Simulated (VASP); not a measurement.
# SiSnGe2 (P-4m2) in VASP: single point with PBE

Aim: the single point of SiSnGe2 with PBE.

Everything below comes from runs of VASP 6.6.1. Logs are shortened: lines on timing, memory, paths and dates and some standing lists are left out, and cuts for length are marked.

## 1. The cell of the first run

It takes space group P-4m2 (No. 115, tetragonal). The conventional cell has a = 4.058 Å, b = 4.058 Å, c = 5.795 Å, α = 90.00°, β = 90.00°, γ = 90.00°. Within 3.2 Å of Si (site symmetry -4m2) lie 4 Ge at 2.41 Å. Sn (site symmetry -4m2) has 4 Ge at 2.58 Å within 3.4 Å. Within 3.2 Å of Ge (site symmetry 2mm) lie 2 Si at 2.41 Å and 2 Sn at 2.58 Å.

## 2. Single point, PBE

INCAR

```
SYSTEM = SiSnGe2
ALGO     = Normal         ! electronic algorithm
EDIFF    = 1E-7           ! SCF threshold, eV
ENCUT    = 520            ! plane-wave cutoff, eV
GGA      = PE             ! functional
ISIF     = 2              ! what is computed and relaxed
ISMEAR   = -1             ! smearing method
LASPH    = .True.         ! aspherical terms in the spheres
LCHARG   = .True.         ! write CHGCAR
LELF     = .True.         ! ELF
LREAL    = .False.        ! projectors in reciprocal space
LVHAR    = .True.       
LWAVE    = .False.        ! write WAVECAR
NBANDS   = 31             ! bands
NELM     = 60             ! most SCF steps
PREC     = Accurate       ! precision mode
SIGMA    = 0.15           ! smearing width, eV
```

KPOINTS

```
k-points
0
Gamma
  10 10 8
  0 0 0
```

POSCAR

```
SiSnGe2
1.0
    4.0578652287      0.0000000000      0.0000000000
    0.0000000000      4.0578652287      0.0000000000
    0.0000000000      0.0000000000      5.7950339645
Si Sn Ge
1 1 2
Direct
    0.0000000000      0.0000000000      0.0000000000
    0.5000000000      0.5000000000      0.5000000000
    0.5000000000      0.0000000000      0.7759061627
    0.0000000000      0.5000000000      0.2240938373
```

Potentials or basis: VASP PAW PBE potentials, release 64 (Si, Sn_d, Ge_d).

Run with:

```
> cat potpaw_PBE.64/Si/POTCAR potpaw_PBE.64/Sn_d/POTCAR potpaw_PBE.64/Ge_d/POTCAR > POTCAR
> mpirun -np 1 vasp_std > vasp.out
```

OUTCAR:

```text
SYSTEM = SiSnGe2
   EDIFF = 1E-7
   ENCUT = 520
   GGA = PE
   ISIF = 2
   ISMEAR = -1
   LASPH = .True.
   LREAL = .False.
   NELM = 60
   PREC = Accurate

 ion  position               nearest neighbor table
   1  0.000  0.000  0.000-   3 2.41   4 2.41   4 2.41   3 2.41
   2  0.500  0.500  0.500-   3 2.58   4 2.58   3 2.58   4 2.58
   3  0.500  0.000  0.776-   1 2.41   1 2.41   2 2.58   2 2.58
   4  0.000  0.500  0.224-   1 2.41   1 2.41   2 2.58   2 2.58

  LATTYP: Found a simple tetragonal cell.
 ALAT       =     4.0578652287
 C/A-ratio  =     1.4280991699

  Lattice vectors:

 A1 = (   4.0578652287,   0.0000000000,   0.0000000000)
 A2 = (   0.0000000000,   4.0578652287,   0.0000000000)
 A3 = (   0.0000000000,   0.0000000000,   5.7950339645)

Analysis of symmetry for initial positions (statically):
=====================================================================
 Subroutine PRICEL returns:
 Original cell was already a primitive cell.

 Routine SETGRP: Setting up the symmetry group for a
 simple tetragonal supercell.

 Subroutine GETGRP returns: Found  8 space group operations
 (whereof  8 operations were pure point group operations)
 out of a pool of 16 trial point group operations.

The static configuration has the point symmetry D_2d.

Analysis of symmetry for dynamics (positions and initial velocities):
=====================================================================
 Subroutine PRICEL returns:
 Original cell was already a primitive cell.

 Routine SETGRP: Setting up the symmetry group for a
 simple tetragonal supercell.

 Subroutine GETGRP returns: Found  8 space group operations
 (whereof  8 operations were pure point group operations)
 out of a pool of 16 trial point group operations.

The dynamic configuration has the point symmetry D_2d.

 Subroutine INISYM returns: Found  8 space group operations
 (whereof  8 operations are pure point group operations),
 and found     1 'primitive' translations

----------------------------------------------------------------------------------------

                                     Primitive cell

  volume of cell :      95.4226

  direct lattice vectors                    reciprocal lattice vectors
     4.057865229  0.000000000  0.000000000     0.246434996  0.000000000  0.000000000
     0.000000000  4.057865229  0.000000000     0.000000000  0.246434996  0.000000000
     0.000000000  0.000000000  5.795033964     0.000000000  0.000000000  0.172561543

[... 86 lines left out ...]
   NELM   =     60;   NELMIN=  2; NELMDL= -5     # of ELM steps
   EDIFF  = 0.1E-06   stopping-criterion for ELM
   LREAL  =      F    real-space projection
   EDIFFG = 0.1E-05   stopping-criterion for IOM
   NSW    =      0    number of steps for IOM
   IBRION =     -1    ionic relax: 0-MD 1-quasi-New 2-CG
   NFREE  =      0    steps in history (QN), initial steepest desc. (CG)
   ISIF   =      2    stress and relaxation
   ISYM   =      2    0-nonsym 1-usesym 2-fastsym
   POTIM  = 0.5000    time-step for ionic-motion
   TEBEG  =    0.0;   TEEND  =   0.0 temperature during run
   PSTRESS=    0.0 pullay stress
   NELECT =      46.0000    total number of electrons
   NUPDOWN=      -1.0000    fix difference up-down
   EMIN   =  10.00;   EMAX   =-10.00  energy-range for DOS
   EFERMI =   0.00;   METHOD = LEGACY
   ISMEAR =    -1;   SIGMA  =   0.15  broadening in eV -4-tet -1-fermi 0-gaus
   EFERMI_NEDOS =   21; number of points for ismear=-14 and -15
   IALGO  =     38    algorithm
   IMIX   =      4    mixing-type and parameters
     AMIX     =   0.40;   BMIX     =  1.00
     AMIX_MAG =   1.60;   BMIX_MAG =  1.00
  volume/ion in A,a.u.               =      23.86       160.99
  Fermi-wavevector in a.u.,A,eV,Ry     =   1.283641  2.425730 22.418797  1.647735
  Thomas-Fermi vector in A             =   2.415882
   LORBIT       =      0    0 simple, 1 ext, 2 COOP (PROOUT), +10 PAW based schemes
   GGA     = PE    functional components
   LHFCALC =     F    Hartree Fock is set to
   AEXX    =    0.0000 exact exchange contribution
   IVDW    =     0    specifies the selected vdW correction
   LEPSILON=     F    determine dielectric tensor
   LRPA    =     F    only Hartree local field effects (RPA)
 non-spin polarized calculation
  energy-cutoff  :      520.00
  volume of cell :       95.42
 maximum number of plane-waves:      2598
   NGX = 15   NGY = 15   NGZ = 21

 number of electron      45.9999964 magnetization

 Free energy of the ion-electron system (eV)
  ---------------------------------------------------
  ext. energy  EPLUGINS =         0.00000000
  ---------------------------------------------------
  free energy    TOTEN  =       -17.90753494 eV

  energy without entropy =      -17.88772893  energy(sigma->0) =      -17.89763193

 E-fermi :   5.9797     XC(G=0):  -9.6840

 val. band max:        5.9589006260   @ k =   0.0000   0.0000   0.0000
 cond. band min:       6.0793127127   @ k =   0.5000   0.0000   0.5000
 fundamental gap:      0.1204120867
 Fermi energy:         5.9797356764

 k-point     1 :       0.0000    0.0000    0.0000
  band No.  band energies     occupation
      1     -18.7390      2.00000
      2     -18.7390      2.00000
      3     -18.7312      2.00000
      4     -18.7232      2.00000
      5     -18.7134      2.00000
      6     -18.7134      2.00000
[... 805 lines left out ...]
     30      12.4651      0.00000
     31      12.6596      0.00000

 [... further k-points ...]

------------------------ aborting loop because EDIFF is reached ----------------------------------------

  FORCE on cell =-STRESS in cart. coord.  units (eV):
  Direction    XX          YY          ZZ          XY          YZ          ZX
  --------------------------------------------------------------------------------------
  -------------------------------------------------------------------------------------
  Total        2.9267026      2.9267026      2.9343929      0.0000000      0.0000000      0.0000000
  in kB       49.1403164     49.1403164     49.2694392      0.0000000      0.0000000      0.0000000
  external PRESSURE =      49.1833573 kB  Pullay stress =       0.0000000 kB

 VOLUME and BASIS-vectors are now :
 -----------------------------------------------------------------------------
  energy-cutoff  :      520.00
  volume of cell :       95.42
      direct lattice vectors                 reciprocal lattice vectors
     4.057865229  0.000000000  0.000000000     0.246434996  0.000000000  0.000000000
     0.000000000  4.057865229  0.000000000     0.000000000  0.246434996  0.000000000
     0.000000000  0.000000000  5.795033964     0.000000000  0.000000000  0.172561543

 POSITION                                       TOTAL-FORCE (eV/Angst)
 -----------------------------------------------------------------------------------
      0.00000      0.00000      0.00000         0.000000     -0.000000      0.000000
      2.02893      2.02893      2.89752        -0.000000      0.000000      0.000000
      2.02893      0.00000      4.49640         0.000000     -0.000000      0.003933
      0.00000      2.02893      1.29863         0.000000     -0.000000     -0.003933
 -----------------------------------------------------------------------------------
    total drift:                                0.000000      0.000000      0.000000

  FREE ENERGIE OF THE ION-ELECTRON SYSTEM (eV)
  ---------------------------------------------------
  free  energy   TOTEN  =       -17.9075349414 eV

  energy  without entropy=      -17.8877289257  energy(sigma->0) =      -17.89763193
```

OSZICAR:

```text
N       E                     dE             d eps       ncg     rms          rms(c)
DAV:   1     0.416088080571E+03    0.41609E+03   -0.22881E+04  7487   0.326E+03
DAV:   2     0.579060179551E+02   -0.35818E+03   -0.34344E+03  6538   0.781E+02
DAV:   3    -0.140124096487E+02   -0.71918E+02   -0.70961E+02  7532   0.202E+02
DAV:   4    -0.180672140479E+02   -0.40548E+01   -0.40492E+01  7677   0.551E+01
DAV:   5    -0.181630659355E+02   -0.95852E-01   -0.95846E-01  7827   0.926E+00    0.534E+00
DAV:   6    -0.179772571978E+02    0.18581E+00   -0.14021E-01  9268   0.333E+00    0.316E+00
DAV:   7    -0.179041436546E+02    0.73114E-01   -0.17697E-01  7519   0.300E+00    0.329E-01
DAV:   8    -0.179061926278E+02   -0.20490E-02   -0.21167E-02  7712   0.162E+00    0.170E-01
DAV:   9    -0.179072548784E+02   -0.10623E-02   -0.28555E-03  7515   0.333E-01    0.767E-02
DAV:  10    -0.179074652973E+02   -0.21042E-03   -0.26835E-04  8576   0.135E-01    0.353E-02
DAV:  11    -0.179075315191E+02   -0.66222E-04   -0.86792E-05  8024   0.605E-02    0.808E-03
DAV:  12    -0.179075341174E+02   -0.25984E-05   -0.72625E-06  7960   0.232E-02    0.311E-03
DAV:  13    -0.179075348472E+02   -0.72982E-06   -0.21780E-06  6826   0.876E-03    0.169E-03
DAV:  14    -0.179075349414E+02   -0.94201E-07   -0.10155E-07  6053   0.312E-03
   1 F= -.17907535E+02 E0= -.17897632E+02  d E =-.198060E-01
```

stdout:

```text
POSCAR found type information on POSCAR SiSnGe
 POSCAR found :  3 types and       4 ions
 scaLAPACK will be used
 LDA part: xc-table for (Slater+PW92), standard interpolation
 POSCAR, INCAR and KPOINTS ok, starting setup
 FFT: planning ... GRIDC
 FFT: planning ... GRID_SOFT
 FFT: planning ... GRID
 WAVECAR not read
 entering main loop
```

It took 4.1 min on 1 thread of Intel Xeon Platinum 8259CL at 2.50GHz (Skylake/Cascade Lake), shared host; peak memory 0.4 GiB.

What came out:

* Free energy: -17.9075 eV
* Pressure: 4.9 GPa
* Largest force: 0.004 eV/Å
* Band gap on the k mesh: 0.12 eV (least direct gap 0.20 eV)

Forces on the atoms (eV/Å):
```
Si   0.000  0.000  0.000
Sn   0.000  0.000  0.000
Ge   0.000  0.000  0.004
Ge   0.000  0.000 -0.004
```

Caveat: the cell stands under pressure; spin-orbit coupling is left out, which moves the levels of the heavy elements. A k mesh can miss the band edges.
